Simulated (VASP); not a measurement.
B3As5:

```xyz
8
Lattice="3.6050 2.0813 2.9433 -3.6050 2.0813 2.9433 0.0000 -4.1627 2.9433" Properties=species:S:1:pos:R:3 pbc="T T T"
B     1.8025   -1.0407    2.9433
B     0.0000    2.0813    2.9433
B    -1.8025   -1.0407    2.9433
As    0.0000    0.0000    1.1479
As   -1.8025    1.0407    3.6792
As    1.8025    1.0407    3.6792
As    0.0000   -2.0814    3.6792
As    0.0000    0.0000    6.4459
```

| Property | Result |
| --- | --- |
| Program | VASP 6.6.1 |
| Task | relaxation of cell and atoms |
| Functional | PBE |
| Potentials or basis | VASP PAW PBE potentials, release 64 (B, As) |
| Cutoff | 500 eV |
| k mesh | 3 × 3 × 3 |
| Occupations | gaussian, width 0.2 eV |
| Spin | no spin polarisation |

At the start: pressure 8.6 GPa; volume 16.56 Å³/atom.

Where does the relaxation end?

Over 28 steps the energy falls by 443.6 meV/atom; space group R3m (No. 160, to 0.1 Å) before and after.

The path:
```tsv
step	energy change (eV)	largest force (eV/Å)	pressure (GPa)	volume (Å³)
1	0.0000	6.2827	8.63	132.51
2	-1.4670	1.8417	-7.65	150.08
3	-2.0112	1.2159	-4.65	142.76
4	-2.0122	1.2198	-4.51	142.56
5	-2.3829	1.3808	-0.39	134.58
6	-2.4633	1.4458	3.22	129.34
7	-2.7193	0.8177	1.27	130.39
8	-2.7571	0.6893	0.40	130.89
9	-2.8394	0.8436	-1.00	131.92
10	-2.8755	0.8645	-2.16	132.98
11	-2.9204	0.8577	-1.82	132.16
12	-3.0612	1.0218	-0.66	129.69
13	-3.0442	2.9046	4.53	124.68
14	-3.1413	0.9406	0.42	128.21
15	-3.1822	1.4191	2.21	126.45
16	-3.2145	1.7485	2.36	126.51
17	-3.2145	1.7648	2.36	126.51
18	-3.2850	1.1764	1.19	127.76
19	-3.3303	0.5781	-0.57	129.93
20	-3.3654	0.4775	-0.49	130.08
21	-3.4282	0.6551	-0.20	130.52
22	-3.4357	0.7318	-0.05	130.73
23	-3.4725	0.6275	0.02	130.86
24	-3.5295	0.3329	0.26	131.24
25	-3.5318	0.2648	0.34	131.33
26	-3.5404	0.1668	-0.01	132.00
27	-3.5414	0.2212	-0.18	132.32
28	-3.5488	0.0597	-0.36	132.48
```

Final structure:
```yaml
crystal:
  lattice:
    - [3.68654, 2.12842, 2.81407]
    - [-3.68654, 2.12842, 2.81407]
    - [0.00000, -4.25685, 2.81407]
  atoms:
    - { symbol: B, position: [0.51434, 0.00857, 0.51434] }
    - { symbol: B, position: [0.51434, 0.51434, 0.00857] }
    - { symbol: B, position: [0.00857, 0.51434, 0.51434] }
    - { symbol: As, position: [0.03452, 0.03452, 0.03452] }
    - { symbol: As, position: [0.28749, 0.71722, 0.28749] }
    - { symbol: As, position: [0.71722, 0.28749, 0.28749] }
    - { symbol: As, position: [0.28749, 0.28749, 0.71722] }
    - { symbol: As, position: [0.74605, 0.74605, 0.74605] }
```

Caveat: the k points lie up to 0.41 Å⁻¹ apart in the final cell; the relaxation stopped at a loose force limit of 0.08 eV/Å, so its end isn't a converged minimum.

Run time: the PBE cell relaxation behind this (8 atoms in its input) took 15 min of wall time on one MPI rank of Intel Xeon 8259CL. The command was `mpirun -np 1 vasp_std > vasp.out`. The host was shared, so the time is rough.
